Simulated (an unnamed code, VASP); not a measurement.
# Two plane-wave programs on Fe

```xyz
2
Lattice="2.5177 0.0000 0.0000 -1.2588 2.1804 0.0000 0.0000 0.0000 4.3745" Properties=species:S:1:pos:R:3 pbc="T T T"
Fe    0.0000    1.4536    1.0936
Fe    1.2588    0.7268    3.2809
```

Alike in both runs: task single point; functional PBE; k mesh 23 × 23 × 12; occupations fermi-dirac, width 0.05 eV; collinear spin.

|  | VASP | unnamed code |
| --- | --- | --- |
| version | VASP 6.6.1 | unnamed code |
| potentials or method | VASP PAW PBE potentials, release 64 (Fe) | plane waves (420 eV) with PAW, scalar-relativistic |
| plane-wave cutoff (eV) | 520 | 420 |
| valence electrons in the cell | 16 | 32 |

|  | VASP | unnamed code | unnamed code less VASP |
| --- | --- | --- | --- |
| net moment per atom (μB) | 2.56 | 2.56 | -0.006 |
| size of the moment on the site where the two differ most (μB) | 2.55 | 2.58 | +0.030 |

Site moments also hang on the region over which each program counts them. With one functional, cell and mesh, what is left measures potentials, basis and numerics. VASP's potentials hold 16 valence electrons a cell and the unnamed code's 32, so a difference there can come from the potentials and not from the codes.

How long it took:

|  | VASP | unnamed code |
| --- | --- | --- |
| wall time | not given | 56 s |
| run on | 1 core | 1 thread |
| processor | Intel Xeon 6975P-C (Granite Rapids) | Intel Xeon Platinum 8259CL (Skylake/Cascade Lake) |
| launch command | `mpirun -np 1 vasp_std > vasp.out` | `dft run input.yaml --threads 1 --pin off --max-ram 3584MiB --backend cpu --events-out ev --progress --plain --runs-dir out` |

Each run was timed once on a shared host, so it is rough. A run may also have computed things that aren't shown. The unnamed code was a development build. These times show the scale of the cost.
